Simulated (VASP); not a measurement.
# Cs: single point with LDA

Cs:

```xyz
1
Lattice="0.0000 2.8541 2.8541 2.8541 0.0000 2.8541 2.8541 2.8541 0.0000" Properties=species:S:1:pos:R:3 pbc="T T T"
Cs    0.0000    0.0000    0.0000
```

This isn't the form of Cs at room conditions, which is bcc.

```json
{"Program": "VASP 6.6.1", "Task": "single point", "Functional": "LDA", "Potentials or basis": "VASP PAW LDA potentials, release 64 (Cs_sv)", "Cutoff": "500 eV", "k mesh": "12 × 12 × 12", "Occupations": "gaussian, width 0.1 eV", "Spin": "no spin polarisation", "Dipole correction": "no", "Further INCAR settings": "ALGO = Normal; EDIFF = 1e-06; NBANDS = 10"}
```

```yaml
Pressure: 4.0 GPa
Band_gap_on_the_k_mesh: zero (an odd number of electrons rules out a gap without spin polarisation)
```

Levels at points of the mesh, in eV from the Fermi level:
| k point | band 2 | band 3 | band 4 | band 5 | band 6 | band 7 | band 8 | band 9 |
| --- | --- | --- | --- | --- | --- | --- | --- | --- |
| (0.00, 0.00, 0.00) | -9.79 | -9.79 | -9.79 | -2.07 | 2.82 | 2.82 | 2.82 | 5.39 |
| (0.50, 0.00, 0.00) | -11.67 | -10.02 | -10.02 | -0.53 | 2.51 | 2.51 | 3.33 | 6.58 |
| (0.50, 0.50, 0.00) | -11.52 | -10.45 | -10.45 | -0.96 | -0.11 | 4.99 | 7.54 | 8.07 |

Run time: 12 s on 1 thread of Intel Xeon 8481C, with other jobs on the host, peak memory 0.16 GiB.

Caveat: the cell stands under pressure; spin-orbit coupling is left out, which moves the levels of the heavy elements.
